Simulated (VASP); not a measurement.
# BP (rocksalt type) (Fm-3m) in VASP: a series of runs

BP (rocksalt type) is run at these levels: PBE; tasks: electric field gradients.

Program: VASP 6.6.1. These are calculated values, not measurements. Logs are shortened: lines on timing, memory, paths and dates and some standing lists are left out, and cuts for length are marked.

### 1 The cell of the first run

It takes space group Fm-3m (No. 225, cubic). The conventional cell has a = 4.232 Å, b = 4.232 Å, c = 4.232 Å, α = 90.00°, β = 90.00°, γ = 90.00°. B (site symmetry m-3m) has 6 P at 2.12 Å within 2.8 Å. P (site symmetry m-3m) has 6 B at 2.12 Å within 2.8 Å.

### 2 Electric field gradients, PBE (9.48 Å³/atom)

INCAR reads:

```
SYSTEM = BP
ALGO     = Normal         ! electronic algorithm
EDIFF    = 1E-8           ! SCF threshold, eV
ENCUT    = 420            ! plane-wave cutoff, eV
GGA      = PE             ! functional
GGA_COMPAT= .False.      
ISIF     = 2              ! what is computed and relaxed
ISMEAR   = -1             ! smearing method
LASPH    = .True.         ! aspherical terms in the spheres
LCHARG   = .False.        ! write CHGCAR
LEFG     = .True.       
LREAL    = .False.        ! projectors in reciprocal space
LWAVE    = .False.        ! write WAVECAR
NBANDS   = 11             ! bands
NELM     = 120            ! most SCF steps
PREC     = Accurate       ! precision mode
SIGMA    = 0.05           ! smearing width, eV
```

KPOINTS reads:

```
k-points
0
Gamma
  16 16 16
  0 0 0
```

POSCAR reads:

```
BP
1.0
    0.0000000000      2.1160848610      2.1160848610
    2.1160848610      0.0000000000      2.1160848610
    2.1160848610      2.1160848610      0.0000000000
B P
1 1
Direct
    0.0000000000      0.0000000000      0.0000000000
    0.5000000000      0.5000000000      0.5000000000
```

Potentials or basis: VASP PAW PBE potentials, release 64 (B, P).

Launch:

```bash
cat potpaw_PBE.64/B/POTCAR potpaw_PBE.64/P/POTCAR > POTCAR
mpirun -np 1 vasp_std > vasp.out
```

OUTCAR:

```text
SYSTEM = BP
   EDIFF = 1E-8
   ENCUT = 420
   GGA = PE
   ISIF = 2
   ISMEAR = -1
   LASPH = .True.
   LREAL = .False.
   NELM = 120
   PREC = Accurate

 ion  position               nearest neighbor table
   1  0.000  0.000  0.000-   2 2.12   2 2.12   2 2.12   2 2.12   2 2.12   2 2.12
   2  0.500  0.500  0.500-   1 2.12   1 2.12   1 2.12   1 2.12   1 2.12   1 2.12

  LATTYP: Found a face centered cubic cell.
 ALAT       =     4.2321697220

  Lattice vectors:

 A1 = (   0.0000000000,   2.1160848610,   2.1160848610)
 A2 = (   2.1160848610,   0.0000000000,   2.1160848610)
 A3 = (   2.1160848610,   2.1160848610,   0.0000000000)

Analysis of symmetry for initial positions (statically):
=====================================================================
 Subroutine PRICEL returns:
 Original cell was already a primitive cell.

 Routine SETGRP: Setting up the symmetry group for a
 face centered cubic supercell.

 Subroutine GETGRP returns: Found 48 space group operations
 (whereof 48 operations were pure point group operations)
 out of a pool of 48 trial point group operations.

The static configuration has the point symmetry O_h .

Analysis of symmetry for dynamics (positions and initial velocities):
=====================================================================
 Subroutine PRICEL returns:
 Original cell was already a primitive cell.

 Routine SETGRP: Setting up the symmetry group for a
 face centered cubic supercell.

 Subroutine GETGRP returns: Found 48 space group operations
 (whereof 48 operations were pure point group operations)
 out of a pool of 48 trial point group operations.

The dynamic configuration has the point symmetry O_h .

 Subroutine INISYM returns: Found 48 space group operations
 (whereof 48 operations are pure point group operations),
 and found     1 'primitive' translations

----------------------------------------------------------------------------------------

                                     Primitive cell

  volume of cell :      18.9509

  direct lattice vectors                    reciprocal lattice vectors
     0.000000000  2.116084861  2.116084861    -0.236285420  0.236285420  0.236285420
     2.116084861  0.000000000  2.116084861     0.236285420 -0.236285420  0.236285420
     2.116084861  2.116084861  0.000000000     0.236285420  0.236285420 -0.236285420

  length of vectors
     2.992595910  2.992595910  2.992595910     0.409258352  0.409258352  0.409258352

  position of ions in fractional coordinates (direct lattice)
     0.000000000  0.000000000  0.000000000
     0.500000000  0.500000000  0.500000000

  ion indices of the primitive-cell ions
   primitive index   ion index
                 1           1
                 2           2

----------------------------------------------------------------------------------------

 KPOINTS: k-points

Automatic generation of k-mesh.
 Grid dimensions read from file:
 generate k-points for:   16   16   16

 Generating k-lattice:

  Cartesian coordinates                     Fractional coordinates (reciprocal lattice)
    -0.014767839  0.014767839  0.014767839     0.062500000  0.000000000  0.000000000
     0.014767839 -0.014767839  0.014767839     0.000000000  0.062500000  0.000000000
     0.014767839  0.014767839 -0.014767839     0.000000000  0.000000000  0.062500000

  Length of vectors
     0.025578647  0.025578647  0.025578647

  Shift w.r.t. Gamma in fractional coordinates (k-lattice)
     0.000000000  0.000000000  0.000000000

 Subroutine IBZKPT returns following result:
 ===========================================

 Found    145 irreducible k-points:

 Following reciprocal coordinates:
            Coordinates               Weight
  0.000000  0.000000  0.000000      1.000000
  0.062500  0.000000  0.000000      8.000000
  0.125000  0.000000  0.000000      8.000000
  0.187500  0.000000  0.000000      8.000000
  0.250000  0.000000  0.000000      8.000000
  0.312500  0.000000  0.000000      8.000000
[... 16 lines left out ...]
 -0.125000  0.062500  0.000000     24.000000
 -0.062500  0.062500  0.000000     12.000000
 [... further k-points ...]
   k-points           NKPTS =    145   k-points in BZ     NKDIM =    145   number of bands    NBANDS=     11
   number of dos      NEDOS =    301   number of ions     NIONS =      2
   total plane-waves  NPLWV =   8000
   dimension x,y,z NGX =    20 NGY =   20 NGZ =   20
   dimension x,y,z NGXF=    40 NGYF=   40 NGZF=   40
   ions per type =               1   1
   NGX,Y,Z   is equivalent  to a cutoff of  11.11, 11.11, 11.11 a.u.
   NGXF,Y,Z  is equivalent  to a cutoff of  22.22, 22.22, 22.22 a.u.
 SYSTEM =  BP
   PREC   = accura    normal or accurate (medium, high low for compatibility)
   ISTART =      0    job   : 0-new  1-cont  2-samecut
   ICHARG =      2    charge: 1-file 2-atom 10-const
   ISPIN  =      1    spin polarized calculation?
   LNONCOLLINEAR =      F non collinear calculations
   LSORBIT =      F    spin-orbit coupling
   LASPH  =      T    aspherical Exc in radial PAW
   ENCUT  =  420.0 eV  30.87 Ry    5.56 a.u.   5.00  5.00  5.00*2*pi/ulx,y,z
   NELM   =    120;   NELMIN=  2; NELMDL= -5     # of ELM steps
   EDIFF  = 0.1E-07   stopping-criterion for ELM
   LREAL  =      F    real-space projection
   EDIFFG = 0.1E-06   stopping-criterion for IOM
   NSW    =      0    number of steps for IOM
   IBRION =     -1    ionic relax: 0-MD 1-quasi-New 2-CG
   NFREE  =      0    steps in history (QN), initial steepest desc. (CG)
   ISIF   =      2    stress and relaxation
   ISYM   =      2    0-nonsym 1-usesym 2-fastsym
   POTIM  = 0.5000    time-step for ionic-motion
   TEBEG  =    0.0;   TEEND  =   0.0 temperature during run
   PSTRESS=    0.0 pullay stress
   NELECT =       8.0000    total number of electrons
   NUPDOWN=      -1.0000    fix difference up-down
   EMIN   =  10.00;   EMAX   =-10.00  energy-range for DOS
   EFERMI =   0.00;   METHOD = LEGACY
   ISMEAR =    -1;   SIGMA  =   0.05  broadening in eV -4-tet -1-fermi 0-gaus
   EFERMI_NEDOS =   21; number of points for ismear=-14 and -15
   IALGO  =     38    algorithm
   IMIX   =      4    mixing-type and parameters
     AMIX     =   0.40;   BMIX     =  1.00
     AMIX_MAG =   1.60;   BMIX_MAG =  1.00
  volume/ion in A,a.u.               =       9.48        63.94
  Fermi-wavevector in a.u.,A,eV,Ry     =   1.228085  2.320744 20.520207  1.508193
  Thomas-Fermi vector in A             =   2.363024
   LORBIT       =      0    0 simple, 1 ext, 2 COOP (PROOUT), +10 PAW based schemes
   GGA     = PE    functional components
   LHFCALC =     F    Hartree Fock is set to
   AEXX    =    0.0000 exact exchange contribution
   IVDW    =     0    specifies the selected vdW correction
   LEPSILON=     F    determine dielectric tensor
   LRPA    =     F    only Hartree local field effects (RPA)
 non-spin polarized calculation
  energy-cutoff  :      420.00
  volume of cell :       18.95
 maximum number of plane-waves:       388
   NGX =  9   NGY =  9   NGZ =  9

 number of electron       8.0000001 magnetization

 Free energy of the ion-electron system (eV)
  ---------------------------------------------------
  ext. energy  EPLUGINS =         0.00000000
  ---------------------------------------------------
  free energy    TOTEN  =       -10.76833116 eV

  energy without entropy =      -10.76345425  energy(sigma->0) =      -10.76589271

 E-fermi :  10.6066     XC(G=0): -12.2095

 val. band max:       10.6014647628   @ k =   0.1250   0.0625   0.0000
 cond. band min:      10.6094263766   @ k =   0.0000   0.0000   0.0000
 fundamental gap:      0.0079616138
 Fermi energy:        10.6065960415

 k-point     1 :       0.0000    0.0000    0.0000
  band No.  band energies     occupation
      1      -7.0193      2.00000
      2      10.6094      0.97170
      3      10.6094      0.97170
      4      10.6094      0.97170
      5      18.1858      0.00000
      6      18.4412      0.00000
      7      18.4412      0.00000
      8      18.4412      0.00000
      9      19.6763      0.00000
     10      19.6763      0.00000
     11      19.6763      0.00000

 k-point     2 :       0.0625    0.0000    0.0000
  band No.  band energies     occupation
      1      -6.9324      2.00000
      2      10.0410      1.99998
      3      10.5763      1.29388
      4      10.5763      1.29387
      5      18.1266      0.00000
      6      18.6488      0.00000
      7      18.6488      0.00000
      8      18.6996      0.00000
      9      18.8773      0.00000
     10      18.8773      0.00000
     11      19.6578      0.00000

 k-point     3 :       0.1250    0.0000    0.0000
  band No.  band energies     occupation
      1      -6.6721      2.00000
      2       8.6632      2.00000
      3      10.4973      1.79805
      4      10.4973      1.79805
      5      17.5084      0.00000
      6      17.5084      0.00000
      7      17.7293      0.00000
      8      19.1671      0.00000
      9      19.2518      0.00000
     10      19.2518      0.00000
     11      19.9824      0.00000
[... 267 lines left out ...]
 k-point    23 :      -0.1250    0.0625    0.0000
  band No.  band energies     occupation
      1      -6.4699      2.00000
      2       8.1319      2.00000
      3       9.5152      2.00000
      4      11.0214      0.00050
      5      15.9574      0.00000
      6      17.1573      0.00000
      7      18.1366      0.00000
      8      19.1068      0.00000
      9      19.1430      0.00000
     10      19.8673      0.00000
     11      21.2124      0.00000

 k-point    24 :      -0.0625    0.0625    0.0000
  band No.  band energies     occupation
      1      -6.7877      2.00000
      2       9.5160      2.00000
      3       9.9250      2.00000
      4      10.8323      0.02167
      5      17.4098      0.00000
      6      18.0284      0.00000
      7      18.3830      0.00000
      8      18.6891      0.00000
      9      18.7775      0.00000
     10      19.8600      0.00000
     11      19.8631      0.00000

 [... further k-points ...]

------------------------ aborting loop because EDIFF is reached ----------------------------------------

  FORCE on cell =-STRESS in cart. coord.  units (eV):
  Direction    XX          YY          ZZ          XY          YZ          ZX
  --------------------------------------------------------------------------------------
  -------------------------------------------------------------------------------------
  Total        1.3140159      1.3140159      1.3140159     -0.0000000     -0.0000000      0.0000000
  in kB      111.0917942    111.0917942    111.0917942     -0.0000000     -0.0000000      0.0000000
  external PRESSURE =     111.0917942 kB  Pullay stress =       0.0000000 kB

 VOLUME and BASIS-vectors are now :
 -----------------------------------------------------------------------------
  energy-cutoff  :      420.00
  volume of cell :       18.95
      direct lattice vectors                 reciprocal lattice vectors
     0.000000000  2.116084861  2.116084861    -0.236285420  0.236285420  0.236285420
     2.116084861  0.000000000  2.116084861     0.236285420 -0.236285420  0.236285420
     2.116084861  2.116084861  0.000000000     0.236285420  0.236285420 -0.236285420

 POSITION                                       TOTAL-FORCE (eV/Angst)
 -----------------------------------------------------------------------------------
      0.00000      0.00000      0.00000        -0.000000      0.000000     -0.000000
      2.11608      2.11608      2.11608         0.000000     -0.000000      0.000000
 -----------------------------------------------------------------------------------
    total drift:                                0.000000      0.000000      0.000000

  FREE ENERGIE OF THE ION-ELECTRON SYSTEM (eV)
  ---------------------------------------------------
  free  energy   TOTEN  =       -10.7683311647 eV

  energy  without entropy=      -10.7634542486  energy(sigma->0) =      -10.76589271

 Electric field gradients (V/A^2)
---------------------------------------------------------------------
 ion       V_xx      V_yy      V_zz      V_xy      V_xz      V_yz
---------------------------------------------------------------------
   1       0.000     0.000     0.000    -0.000    -0.000    -0.000
   2       0.000     0.000     0.000    -0.000    -0.000    -0.000
---------------------------------------------------------------------

 Electric field gradients after diagonalization (V/A^2)
 (convention: |V_zz| > |V_xx| > |V_yy|)
----------------------------------------------------------------------
 ion       V_xx      V_yy      V_zz     asymmetry (V_yy - V_xx)/ V_zz
----------------------------------------------------------------------
   1       0.000     0.000    -0.000       0.000
   2       0.000     0.000    -0.000       0.000
----------------------------------------------------------------------

           NMR quadrupolar parameters

 Cq : quadrupolar parameter    Cq=e*Q*V_zz/h
 eta: asymmetry parameters     (V_yy - V_xx)/ V_zz
 Q  : nuclear electric quadrupole moment in mb (millibarn)
----------------------------------------------------------------------
 ion       Cq(MHz)       eta       Q (mb)
----------------------------------------------------------------------
   1      -0.000       0.000       1.000
   2      -0.000       0.000       1.000
----------------------------------------------------------------------
```

Run time: 15 s. Hardware: 1 thread of AMD EPYC 7R43 (Zen 3), shared host; peak memory 0.1 GiB.

Results:

```yaml
Free_energy: -10.7683 eV
Pressure: 11.1 GPa
Band_gap_on_the_k_mesh: zero (bands 4 and 5 overlap by 3.93 eV)
Largest_electric_field_gradient_by_atom: under 0.05 V/Å² on every atom
```

Caveat: the cell stands under pressure.

[end of part 1 of 2]
